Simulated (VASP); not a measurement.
A run of VASP 6.6.1:

The input INCAR:

```
SYSTEM = O
ALGO     = Normal         ! electronic algorithm
EDIFF    = 1E-6           ! SCF threshold, eV
ENCUT    = 520            ! plane-wave cutoff, eV
GGA      = PE             ! functional
GGA_COMPAT= .False.      
ISIF     = 2              ! what is computed and relaxed
ISMEAR   = -1             ! smearing method
LASPH    = .True.         ! aspherical terms in the spheres
LCHARG   = .False.        ! write CHGCAR
LNONCOLLINEAR= .True.         ! non-collinear magnetism
LORBIT   = 11             ! projections on sites
LORBMOM  = .True.       
LREAL    = .False.        ! projectors in reciprocal space
LSORBIT  = .True.         ! spin-orbit coupling
LWAVE    = .False.        ! write WAVECAR
MAGMOM   = 0 0 0.557 0 0 0.557 ! initial moments
NBANDS   = 24             ! bands
NELM     = 150            ! most SCF steps
PREC     = Accurate       ! precision mode
SIGMA    = 0.01           ! smearing width, eV
```

The input KPOINTS:

```
k-points
0
Gamma
  1 1 1
  0 0 0
```

File POSCAR:

```
O
1.0
   12.0000000000      0.0000000000      0.0000000000
    0.0000000000     12.3000000000      0.0000000000
    0.0000000000      0.0000000000     12.6000000000
O
2
Direct
    0.5000000000      0.5000000000      0.4516600531
    0.5000000000      0.5000000000      0.5483399469
```

Potentials or basis: VASP PAW PBE potentials, release 64 (O).

Command:

```bash
$ cat potpaw_PBE.64/O/POTCAR > POTCAR
$ mpirun -np 1 vasp_ncl > vasp.out
```

Hardware: 1 thread of Intel(R) Xeon(R) Platinum 8488C (Sapphire Rapids), on a shared host.

Estimate the wall time of this run.

Wall time 26 min on 1 thread of Intel(R) Xeon(R) Platinum 8488C (Sapphire Rapids), with other jobs on the host, peak memory 4.4 GiB. Counts: scf iterations 44, k points 1.
